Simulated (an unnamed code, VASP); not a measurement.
One calculation of TiSe2, two programs

```
CELL_PARAMETERS angstrom
3.46382 0.00000 0.00000
-1.73191 2.99975 0.00000
0.00000 0.00000 5.88143
ATOMIC_POSITIONS crystal
Se 0.66667 0.33333 0.74480
Se 0.33333 0.66667 0.25520
Ti 0.00000 0.00000 0.00000
```

Alike in both runs: task single point; functional b88 exchange, pbe correlation; k mesh 9 × 9 × 5; occupations fermi-dirac, width 0.05 eV; no spin polarisation.

|  | VASP | unnamed code |
| --- | --- | --- |
| version | VASP 6.6.1 | unnamed code |
| potentials or method | VASP PAW PBE potentials, release 64 (Se, Ti_sv) | unnamed-code PAW |
| plane-wave cutoff (eV) | 500 | 420 |
| valence electrons in the cell | 24 | 44 |

```tsv
	VASP	unnamed code	unnamed code less VASP
gap on the k mesh at the Fermi level (eV)	none	none	-
pressure (GPa)	7.4	7.3	-0.10
traceless stress, the component that is largest in VASP (GPa)	0.82	0.80	-0.014
rms of the force components (eV/Å)	0.351	0.342	-0.0095
```

VASP's potentials were made for PBE, not for b88 exchange, pbe correlation. Atom by atom the forces differ by 0.009 eV/Å (rms over components). A gap of «none» marks a metal or a gap that the smearing closes. The functional is the same, so the differences come from potentials, cutoffs and numerics. VASP's potentials hold 24 valence electrons a cell and the unnamed code's 44, so a difference there can come from the potentials and not from the codes.

Cost of the runs:

|  | VASP | unnamed code |
| --- | --- | --- |
| wall time | not given | 2.9 s |
| run on | 1 core | 2 threads |
| processor | AMD EPYC 9R45 (Zen 5) | Arm Neoverse V1 |
| launch command | `mpirun -np 1 vasp_std > vasp.out` | `dft run input.yaml --threads 2 --pin off --max-ram 5120MiB --backend cpu --events-out ev --progress --plain --runs-dir out` |

Each time is that of a single run on a host shared with other jobs, which can slow it. A time includes anything else that the run computed. The unnamed code was a development build.
